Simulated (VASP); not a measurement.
Ta2O: single point with PBE

Ta2O, a sheet with vacuum:

```
Ta O
1.0
     2.85163    0.00000    0.00000
    -1.42581    2.46958    0.00000
     0.00000    0.00000   29.21824
Ta O
2 1
Direct
  0.00000 0.00000 0.34513
  0.00000 0.00000 0.23670
  0.66667 0.33333 0.29091
```

The cell was generated, and may not be a known phase.

```json
{
  "Program": "VASP 6.6.1",
  "Task": "single point",
  "Functional": "PBE",
  "Potentials or basis": "VASP PAW PBE potentials, release 64 (Ta_pv, O)",
  "Cutoff": "520 eV",
  "k mesh": "6 × 6 × 1",
  "Occupations": "gaussian, width 0.1 eV",
  "Spin": "no spin polarisation"
}
```

- Largest force: 0.038 eV/Å
- Band gap on the k mesh: zero (bands 14 and 15 overlap by 0.31 eV)

Forces on the atoms (eV/Å):
```
Ta   0.000  0.000  0.038
Ta   0.000  0.000 -0.038
O    0.000  0.000  0.000
```

Levels at points of the mesh, in eV from the Fermi level:
| k point | band 12 | band 13 | band 14 | band 15 | band 16 | band 17 |
| --- | --- | --- | --- | --- | --- | --- |
| (0.00, 0.00, 0.00) | -2.64 | -1.28 | -0.29 | 0.40 | 0.40 | 0.97 |
| (0.50, 0.00, 0.00) | -3.10 | -0.56 | 0.19 | 1.77 | 2.60 | 2.69 |

Wall time 67 s on 1 thread of Intel Xeon 8481C, on a shared host, peak memory 0.35 GiB.

Caveat: the k points lie up to 0.42 Å⁻¹ apart; spin-orbit coupling is left out, which moves the levels of the heavy elements.
